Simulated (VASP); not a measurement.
System: AlCl3, in a box.

```
Al Cl
1.0
    13.59215    0.00000    0.00000
     0.00000   14.09215    0.00000
     0.00000    0.00000   14.59215
Al Cl
1 3
Direct
  0.50296 0.50475 0.50070
  0.41049 0.43075 0.58901
  0.53606 0.44918 0.37228
  0.56233 0.63432 0.54079
```

Base run:

```yaml
Program: VASP 6.6.1
Functional: LDA
Potentials_or_basis: VASP PAW LDA potentials, release 64 (Al, Cl)
Cutoff: 400 eV
k_mesh: 1 × 1 × 1
Occupations: gaussian, width 0.005 eV
Spin: no spin polarisation
```

Its results: gap between the frontier levels 5.49 eV; largest force 0.391 eV/Å.

The run is repeated on the same cell with these changes: functional from LDA to RPBE; potentials or basis from VASP PAW LDA potentials, release 64 (Al, Cl) to VASP PAW PBE potentials, release 64 (Al, Cl). What comes out?

Gap between the frontier levels 5.69 eV; largest force 0.167 eV/Å.

Caveats: the PAW data sets were made with another functional, which shifts forces and pressure a little (at least some runs).

Wall times with 4 atoms in the input: LDA single point, 99 s; RPBE single point, 2.3 min. They ran on one MPI rank of Intel Xeon Platinum 8375C (Ice Lake). The times give a sense of scale, and aren't a controlled comparison. The hosts were shared with other jobs, which can slow a run.
